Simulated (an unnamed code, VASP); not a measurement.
## Two plane-wave programs on MoS2

```xyz
3
Lattice="3.1839 0.0000 0.0000 -1.5919 2.7573 0.0000 0.0000 0.0000 30.5725" Properties=species:S:1:pos:R:3 pbc="T T T"
Mo    0.0000    1.8382    9.0000
S     1.5919    0.9191   10.5524
S     1.5919    0.9191    7.4476
```

Alike in both runs: task single point; functional r2SCAN; k mesh 9 × 9 × 1; no spin polarisation.

|  | VASP | unnamed code |
| --- | --- | --- |
| version | VASP 6.6.1 | unnamed code |
| potentials or method | VASP PAW PBE potentials, release 64 (Mo_sv, S) | plane waves, PAW |
| plane-wave cutoff (eV) | 520 | 500 |
| occupations | gaussian, width 0.01 eV | fixed |
| valence electrons in the cell | 26 | 26 |

The unnamed code gave:

- gap on the k mesh at the Fermi level (eV): 1.67

Question: What did VASP give for the same quantities?

Answer: gap on the k mesh at the Fermi level (eV): 1.69.

VASP's potentials were made for PBE, not for r2SCAN.

Cost of the runs:

- unnamed code: 41 s of wall time on 4 threads of an Arm Neoverse V1, started by `dft run input.yaml --threads 4 --pin off --max-ram 5529MiB --backend cpu --events-out ev --progress --plain --runs-dir out`.

Each time is that of a single run on a host shared with other jobs, which can slow it. A time includes anything else that the run computed. The unnamed code was a development build. These times show the scale of the cost.
